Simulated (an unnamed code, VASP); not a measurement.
**PtS2: VASP beside the unnamed code**

Contents of INCAR:

```
ALGO = Normal
EDIFF = 1E-6
EDIFFG = -0.01
ENCUT = 600
GGA = PE
IBRION = 2
ISIF = 3
ISMEAR = 0
LASPH = True
LCHARG = False
LREAL = False
LWAVE = False
NELM = 60
NSW = 100
PREC = Accurate
SIGMA = 0.1
```

Contents of KPOINTS:

```
k-points
0
Gamma
  8 8 8
```

The input POSCAR:

```
PtS2
1.0
    5.2027547190      0.0000000000      0.0000000000
    0.0000000000      5.2027547190      0.0000000000
    0.0000000000      0.0000000000      5.2027547190
Pt S
2 4
Direct
    0.0000000000      0.0000000000      0.0000000000
    0.5000000000      0.5000000000      0.5000000000
    0.7500000000      0.7500000000      0.7500000000
    0.2500000000      0.2500000000      0.7500000000
    0.7500000000      0.2500000000      0.2500000000
    0.2500000000      0.7500000000      0.2500000000
```

Input for the unnamed code:

```yaml
crystal:
  lattice:
    - [5.202754719, 0.0, 0.0]
    - [0.0, 5.202754719, 0.0]
    - [0.0, 0.0, 5.202754719]
  atoms:
    - { symbol: Pt, position: [0.0, 0.0, 0.0] }
    - { symbol: Pt, position: [0.5, 0.5, 0.5] }
    - { symbol: S, position: [0.75, 0.75, 0.75] }
    - { symbol: S, position: [0.25, 0.25, 0.75] }
    - { symbol: S, position: [0.75, 0.25, 0.25] }
    - { symbol: S, position: [0.25, 0.75, 0.25] }
basis:
  ecutwfc: 420
kpoints:
  mp_grid: { grid: [8, 8, 8] }
hamiltonian:
  xc: pbe
scf:
  occupations: { method: gaussian, width: 0.1 }
output:
  forces: true
  stress: true
  eigenvalues: true
  write_density: true
  write_potential: true
  elf: true
  volumetric_format: npy
relax:
  adjacent_minimum: "off"
  f_tol: 0.01
  max_steps: 80
  cell: { stress_tol: 0.05 }
```

Alike in both runs: task relaxation of cell and atoms; functional PBE; k mesh 8 × 8 × 8; occupations gaussian, width 0.1 eV; no spin polarisation.

```csv
,VASP,unnamed code
version,VASP 6.6.1,unnamed code
potentials or method,"VASP PAW PBE potentials, release 64 (Pt, S)","scalar-relativistic, plane waves, PAW"
plane-wave cutoff (eV),600,420
valence electrons in the cell,44,60
```

The unnamed code gave:

```
gap on the k mesh at the Fermi level, each at its own relaxed structure (eV)  : none
relaxed volume (Å³/atom)                                                      : 23.51
relaxed length of the cell vector where the two differ most in proportion (Å) : 5.205
```

Task: Estimate VASP's values.

Result: gap on the k mesh at the Fermi level, each at its own relaxed structure (eV): none; relaxed volume (Å³/atom): 23.47; relaxed length of the cell vector where the two differ most in proportion (Å): 5.203.

A gap of «none» marks a metal or a gap that the smearing closes. VASP's potentials hold 44 valence electrons a cell and the unnamed code's 60, so a difference there can come from the potentials and not from the codes.

Neither program's run includes spin-orbit coupling. Noted on VASP's run: the relaxation stopped at its first step, so nothing moved.

Time and hardware:

|  | VASP | unnamed code |
| --- | --- | --- |
| wall time | not given | 31 s |
| run on | 1 core | 1 thread |
| processor | Intel Xeon 6975P-C (Granite Rapids) | Arm Neoverse V2 |
| launch command | `mpirun -np 1 vasp_std > vasp.out` | `dft run input.yaml --threads 1 --pin off --max-ram 2560MiB --backend cpu --events-out ev --progress --plain --runs-dir out` |

Each time is that of a single run on a shared host, so it is rough. The unnamed code's time covers its whole relaxation, of 3 steps. The unnamed code was a development build.
